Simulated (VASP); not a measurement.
# InP (F-43m) in VASP: notebook, part 2 of 2

VASP 6.6.1. The steps go on from the part before.

### 3 Single point, LDA

INCAR reads:

```
PREC = Accurate ; ENCUT = 500
EDIFF = 1E-6 ; ISMEAR = 0
SIGMA = 0.02 ; LREAL = F
LASPH = T ; NELM = 120
ALGO = Normal ; ISIF = 2
LWAVE = F ; LCHARG = T
GGA = CA ; LELF = T
LVHAR = T ; NBANDS = 16
GGA_COMPAT = F
```

KPOINTS reads:

```
Automatic mesh
0
Gamma
  10 10 10
```

POSCAR reads:

```
InP
1.0
    0.0000000000      2.9134982482      2.9134982482
    2.9134982482      0.0000000000      2.9134982482
    2.9134982482      2.9134982482      0.0000000000
In P
1 1
Direct
    0.0000000000      0.0000000000      0.0000000000
    0.2500000000      0.2500000000      0.2500000000
```

Potentials or basis: VASP PAW LDA potentials, release 64 (In_d, P).

On the command line:

```sh
$ cat potpaw_LDA.64/In_d/POTCAR potpaw_LDA.64/P/POTCAR > POTCAR
$ mpirun -np 1 vasp_std > vasp.out
```

OUTCAR:

```text
PREC = Accurate
   ENCUT = 500
   EDIFF = 1E-6
   ISMEAR = 0
   LREAL = F
   LASPH = T
   NELM = 120
   ISIF = 2
   GGA = CA

 ion  position               nearest neighbor table
   1  0.000  0.000  0.000-   2 2.52   2 2.52   2 2.52   2 2.52
   2  0.250  0.250  0.250-   1 2.52   1 2.52   1 2.52   1 2.52

  LATTYP: Found a face centered cubic cell.
 ALAT       =     5.8269964964

  Lattice vectors:

 A1 = (   0.0000000000,   2.9134982482,   2.9134982482)
 A2 = (   2.9134982482,   0.0000000000,   2.9134982482)
 A3 = (   2.9134982482,   2.9134982482,   0.0000000000)

Analysis of symmetry for initial positions (statically):
=====================================================================
 Subroutine PRICEL returns:
 Original cell was already a primitive cell.

 Routine SETGRP: Setting up the symmetry group for a
 face centered cubic supercell.

 Subroutine GETGRP returns: Found 24 space group operations
 (whereof 24 operations were pure point group operations)
 out of a pool of 48 trial point group operations.

The static configuration has the point symmetry T_d .

Analysis of symmetry for dynamics (positions and initial velocities):
=====================================================================
 Subroutine PRICEL returns:
 Original cell was already a primitive cell.

 Routine SETGRP: Setting up the symmetry group for a
 face centered cubic supercell.

 Subroutine GETGRP returns: Found 24 space group operations
 (whereof 24 operations were pure point group operations)
 out of a pool of 48 trial point group operations.

The dynamic configuration has the point symmetry T_d .

 Subroutine INISYM returns: Found 24 space group operations
 (whereof 24 operations are pure point group operations),
 and found     1 'primitive' translations

----------------------------------------------------------------------------------------

                                     Primitive cell

  volume of cell :      49.4623

[... 107 lines left out ...]
     AMIX     =   0.40;   BMIX     =  1.00
     AMIX_MAG =   1.60;   BMIX_MAG =  1.00
  volume/ion in A,a.u.               =      24.73       166.89
  Fermi-wavevector in a.u.,A,eV,Ry     =   1.168802  2.208715 18.586890  1.366098
  Thomas-Fermi vector in A             =   2.305284
   LORBIT       =      0    0 simple, 1 ext, 2 COOP (PROOUT), +10 PAW based schemes
   GGA     = CA    functional components
   LHFCALC =     F    Hartree Fock is set to
   AEXX    =    0.0000 exact exchange contribution
   IVDW    =     0    specifies the selected vdW correction
   LEPSILON=     F    determine dielectric tensor
   LRPA    =     F    only Hartree local field effects (RPA)
 non-spin polarized calculation
 Gauss-broadening in eV      SIGMA  =   0.02
  energy-cutoff  :      500.00
  volume of cell :       49.46
 maximum number of plane-waves:      1279
   NGX = 15   NGY = 15   NGZ = 15

 number of electron      18.0000011 magnetization

 Free energy of the ion-electron system (eV)
  ---------------------------------------------------
  ext. energy  EPLUGINS =         0.00000000
  ---------------------------------------------------
  free energy    TOTEN  =        -9.67415668 eV

  energy without entropy =       -9.67415668  energy(sigma->0) =       -9.67415668

 E-fermi :   5.3043     XC(G=0):  -9.6864

 val. band max:        5.2027890102   @ k =   0.0000   0.0000   0.0000
 cond. band min:       5.8084151266   @ k =   0.0000   0.0000   0.0000
 fundamental gap:      0.6056261164
 Fermi energy:         5.3043185086

 k-point     1 :       0.0000    0.0000    0.0000
  band No.  band energies     occupation
      1      -9.0210      2.00000
      2      -9.0210      2.00000
      3      -9.0210      2.00000
      4      -8.8570      2.00000
      5      -8.8570      2.00000
      6      -6.4640      2.00000
[... 433 lines left out ...]
      3      -8.9351      2.00000
      4      -8.8962      2.00000
      5      -8.8283      2.00000
      6      -4.7221      2.00000
[... 8 lines left out ...]
     15      15.8383      0.00000
     16      17.9069      0.00000

 [... further k-points ...]

------------------------ aborting loop because EDIFF is reached ----------------------------------------

  FORCE on cell =-STRESS in cart. coord.  units (eV):
  Direction    XX          YY          ZZ          XY          YZ          ZX
  --------------------------------------------------------------------------------------
  -------------------------------------------------------------------------------------
  Total        0.0042252      0.0042252      0.0042252      0.0000000      0.0000000      0.0000000
  in kB        0.1368612      0.1368612      0.1368612      0.0000000      0.0000000      0.0000000
  external PRESSURE =       0.1368612 kB  Pullay stress =       0.0000000 kB

 VOLUME and BASIS-vectors are now :
 -----------------------------------------------------------------------------
  energy-cutoff  :      500.00
  volume of cell :       49.46
      direct lattice vectors                 reciprocal lattice vectors
     0.000000000  2.913498248  2.913498248    -0.171614999  0.171614999  0.171614999
     2.913498248  0.000000000  2.913498248     0.171614999 -0.171614999  0.171614999
     2.913498248  2.913498248  0.000000000     0.171614999  0.171614999 -0.171614999

 POSITION                                       TOTAL-FORCE (eV/Angst)
 -----------------------------------------------------------------------------------
      0.00000      0.00000      0.00000         0.000000      0.000000     -0.000000
      1.45675      1.45675      1.45675        -0.000000     -0.000000      0.000000
 -----------------------------------------------------------------------------------
    total drift:                               -0.000000     -0.000000     -0.000000

  FREE ENERGIE OF THE ION-ELECTRON SYSTEM (eV)
  ---------------------------------------------------
  free  energy   TOTEN  =        -9.6741566798 eV

  energy  without entropy=       -9.6741566798  energy(sigma->0) =       -9.67415668
```

OSZICAR:

```text
N       E                     dE             d eps       ncg     rms          rms(c)
DAV:   1     0.110287642172E+03    0.11029E+03   -0.83071E+03  1512   0.125E+03
DAV:   2    -0.269965467447E+01   -0.11299E+03   -0.10791E+03  1680   0.294E+02
DAV:   3    -0.991611056040E+01   -0.72165E+01   -0.71876E+01  1992   0.735E+01
DAV:   4    -0.101075272899E+02   -0.19142E+00   -0.19136E+00  1880   0.130E+01
DAV:   5    -0.101175939944E+02   -0.10067E-01   -0.10067E-01  2288   0.255E+00    0.599E+00
DAV:   6    -0.972301495434E+01    0.39458E+00   -0.58508E-01  2408   0.128E+01    0.355E+00
DAV:   7    -0.967957348911E+01    0.43441E-01   -0.14198E-01  2160   0.308E+00    0.119E+00
DAV:   8    -0.967432997648E+01    0.52435E-02   -0.13445E-02  1920   0.133E+00    0.380E-01
DAV:   9    -0.967412858211E+01    0.20139E-03   -0.10141E-03  2064   0.332E-01    0.181E-01
DAV:  10    -0.967415560207E+01   -0.27020E-04   -0.15650E-04  2256   0.180E-01    0.102E-01
DAV:  11    -0.967415900638E+01   -0.34043E-05   -0.35365E-05  2296   0.919E-02    0.623E-02
DAV:  12    -0.967415667070E+01    0.23357E-05   -0.50279E-06  1808   0.158E-02    0.996E-03
DAV:  13    -0.967415667978E+01   -0.90786E-08   -0.49914E-07  1136   0.399E-03
   1 F= -.96741567E+01 E0= -.96741567E+01  d E =-.217520E-15
```

stdout:

```text
POSCAR found type information on POSCAR InP
 POSCAR found :  2 types and       2 ions
 scaLAPACK will be used
 LDA part: xc-table for (Slater(with rela. corr.)+CA(PZ))
 , standard interpolation
 POSCAR, INCAR and KPOINTS ok, starting setup
 FFT: planning ... GRIDC
 FFT: planning ... GRID_SOFT
 FFT: planning ... GRID
 WAVECAR not read
 entering main loop
```

It took 42 s on 1 thread of Intel Xeon 8481C, shared host; peak memory 0.17 GiB.

Results:

* Free energy: -9.6742 eV
* Pressure: 0.0 GPa
* Band gap on the k mesh: 0.61 eV

Levels at points of the mesh, in eV from the valence-band top:
| k point | band 5 | band 6 | band 7 | band 8 | band 9 | band 10 | band 11 | band 12 | band 13 | band 14 |
| --- | --- | --- | --- | --- | --- | --- | --- | --- | --- | --- |
| (0.00, 0.00, 0.00) | -14.06 | -11.67 | 0.00 | 0.00 | 0.00 | 0.61 | 3.96 | 3.96 | 3.96 | 8.37 |
| (0.50, 0.00, 0.00) | -14.05 | -9.85 | -5.92 | -1.02 | -1.02 | 1.37 | 4.71 | 4.71 | 6.93 | 9.32 |
| (0.50, 0.50, 0.00) | -14.02 | -9.16 | -5.94 | -2.42 | -2.42 | 1.57 | 2.12 | 9.10 | 9.55 | 9.55 |

Caveat: semilocal functionals underestimate gaps, and a narrow one can read as zero; spin-orbit coupling is left out, which moves the levels of the heavy elements.
